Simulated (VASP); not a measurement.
# MgO2: single point with PBEsol

MgO2:

```
CELL_PARAMETERS angstrom
1.62883 0.94041 3.54639
-1.62883 0.94041 3.54639
0.00000 -1.88081 3.54639
ATOMIC_POSITIONS crystal
Mg 0.00000 0.00000 0.00000
O 0.42879 0.42879 0.42879
O 0.57121 0.57121 0.57121
```

This cell differs from its parent crystal: strain +0.015 along x and y, +0.015 along z.

| Property | Result |
| --- | --- |
| Program | VASP 6.6.1 |
| Task | single point |
| Functional | PBEsol |
| Potentials or basis | VASP PAW PBE potentials, release 64 (Mg, O) |
| Cutoff | 520 eV |
| k mesh | 12 × 12 × 12 |
| Occupations | gaussian, width 0.05 eV |
| Spin | no spin polarisation |
| Dipole correction | no |
| Further INCAR settings | ALGO = Normal; EDIFF = 1e-06; NBANDS = 14 |

| Property | Result |
| --- | --- |
| Pressure | -9.9 GPa |
| Largest force | 0.330 eV/Å |
| Band gap on the k mesh | 1.95 eV |

Forces on the atoms (eV/Å):
```
Mg   0.000  0.000  0.000
O    0.000  0.000  0.330
O    0.000  0.000 -0.330
```

Stress tensor (GPa, compression positive):
```
 -8.27   0.00   0.00
  0.00  -8.27   0.00
  0.00   0.00 -13.21
```

Levels at points of the mesh, in eV from the valence-band top:
```tsv
k point	band 3	band 4	band 5	band 6	band 7	band 8	band 9	band 10	band 11	band 12
(0.00, 0.00, 0.00)	-7.40	-3.15	-3.15	-0.75	-0.75	4.31	4.55	11.62	13.45	14.51
(0.50, 0.00, 0.00)	-6.44	-5.77	-3.46	-1.20	-1.07	3.88	8.34	9.75	12.16	13.51
(0.50, 0.50, 0.00)	-5.82	-5.11	-4.12	-2.08	-0.11	3.21	7.63	10.64	11.80	12.26
(0.50, 0.50, 0.50)	-4.81	-3.64	-3.64	0.00	0.00	1.95	4.86	8.87	13.78	13.78
```

It took 69 s on 1 thread of Intel(R) Xeon(R) Platinum 8488C (Sapphire Rapids), on a shared host, peak memory 0.23 GiB.

Caveat: the cell differs from its parent crystal (strain +0.015 along x and y, +0.015 along z); the cell stands under tension; the PAW data sets were made with another functional, which shifts forces and pressure a little. A k mesh can miss the band edges.
